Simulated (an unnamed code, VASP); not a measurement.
# Two plane-wave programs on Pd

INCAR

```
PREC = Accurate
ENCUT = 520
EDIFF = 1E-7
ISMEAR = -1
SIGMA = 0.1
LREAL = False
LASPH = True
NELM = 80
ALGO = Normal
ISIF = 2
LWAVE = False
LCHARG = False
GGA = PE
NBANDS = 33
```

The input KPOINTS:

```
regular mesh
0
Gamma
  12 8 1
```

The input POSCAR:

```
Pd
1.0
    2.7903171792      0.0000000000      0.0000000000
    0.0000000000      3.9461043981      0.0000000000
    0.0000000000      0.0000000000     21.5806000000
Pd
5
Direct
    0.0000000000      0.0000000000      0.3750823137
    0.5000000000      0.5000000000      0.4335410277
    0.0000000000      0.0000000000      0.4999999997
    0.5000000000      0.5000000000      0.5664589724
    0.0000000000      0.0000000000      0.6249176865
```

Input for the unnamed code:

```yaml
crystal:
  lattice:
    - [2.7903171792, 0.0, 0.0]
    - [0.0, 3.9461043981, 0.0]
    - [0.0, 0.0, 21.5806]
  atoms:
    - { symbol: Pd, position: [0.0, 0.0, 0.3750823137] }
    - { symbol: Pd, position: [0.5, 0.5, 0.4335410277] }
    - { symbol: Pd, position: [0.0, 0.0, 0.4999999997] }
    - { symbol: Pd, position: [0.5, 0.5, 0.5664589724] }
    - { symbol: Pd, position: [0.0, 0.0, 0.6249176865] }
kpoints:
  mp_grid: { grid: [12, 8, 1] }
scf:
  occupations: { method: fermi_dirac, width: 0.1 }
hamiltonian:
  xc: pbe
  pseudopotentials: { kind: paw }
output:
  forces: true
  stress: true
  eigenvalues: true
  core_levels:
    shells: { Pd: ["3d"] }
    counted_from: fermi_level
    add_spin: false
```

Alike in both runs: task single point; functional PBE; k mesh 12 × 8 × 1; occupations fermi-dirac, width 0.1 eV; no spin polarisation.

|  | VASP | unnamed code |
| --- | --- | --- |
| version | VASP 6.6.1 | unnamed code |
| potentials or method | VASP PAW PBE potentials, release 64 (Pd) | PAW with the unnamed code's default frozen-core files, scalar-relativistic |
| plane-wave cutoff (eV) | 520 | 420 |
| valence electrons in the cell | 50 | 90 |

VASP gave:

| Item | Value |
| --- | --- |
| rms of the force components (eV/Å) | 0.009 |

Problem. Which values does the unnamed code return?

Solution. rms of the force components (eV/Å): 0.002.

Atom by atom the forces differ by 0.008 eV/Å (rms over components). VASP's potentials hold 50 valence electrons a cell and the unnamed code's 90, so a difference there can come from the potentials and not from the codes.

Run times:

|  | unnamed code | VASP |
| --- | --- | --- |
| wall time | 95 s | not given |
| run on | 2 threads | 1 core |
| processor | Arm Neoverse V1 | Intel Xeon 6975P-C (Granite Rapids) |
| launch command | `dft run input.yaml --threads 2 --pin off --max-ram 5120MiB --backend cpu --events-out ev --progress --plain --runs-dir out` | `mpirun -np 1 vasp_std > vasp.out` |

Each time is that of a single run on a host shared with other jobs, which can slow it. A time includes anything else that the run computed. The unnamed code was a development build. These times show the scale of the cost.
